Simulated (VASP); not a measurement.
Runs of VASP 6.6.1 on HCl. The structure is that of space group Fm-3m (No. 225), or close to it. The cells are those of the table. 

```csv
cell,gap on the mesh (eV),pressure (GPa)
"a = 4.065 Å, angles 60.0°, 2 atoms",none,(a)
"a = 3.873, b = 3.873, c = 3.775 Å, angles 60.8, 60.8, 58.3°, 2 atoms",none,-11.6
"a = 3.823, b = 3.823, c = 3.871 Å, angles 59.6, 59.6, 60.8°, 2 atoms",none,-11.6
"a = 3.678 Å, angles 60.0°, 2 atoms",none,-12.3
"a = 3.968 Å, angles 60.0°, 2 atoms",none,(b)
"a = 3.775 Å, angles 60.0°, 2 atoms",none,-12.0
"a = 3.823, b = 3.823, c = 3.775 Å, angles 60.4, 60.4, 59.2°, 2 atoms",none,-11.8
```

Alike in all rows: task single point; level LDA; potentials or basis VASP PAW LDA potentials, release 64 (H, Cl); no spin polarisation; k mesh 16 × 16 × 16; cutoff (eV) 520; smearing gaussian 0.15 eV.

Question: Fill in the values left out.

Answer: (a) -9.9; (b) -10.7.

Caveats: the cell stands under tension; the nearest neighbours stand farther apart than a usual bond; semilocal functionals underestimate gaps, and a narrow one can read as zero.

A gap of «none» marks levels without a gap at the run's occupations.

Run times: 7 timed runs behind this (LDA single point; inputs of 2 atoms) needed 16 to 53 s of wall time each (median 32 s), on one MPI rank of Intel Xeon 6975P-C (Granite Rapids). Launch command: `mpirun -np 1 vasp_std > vasp.out`. The hosts were shared with other jobs.
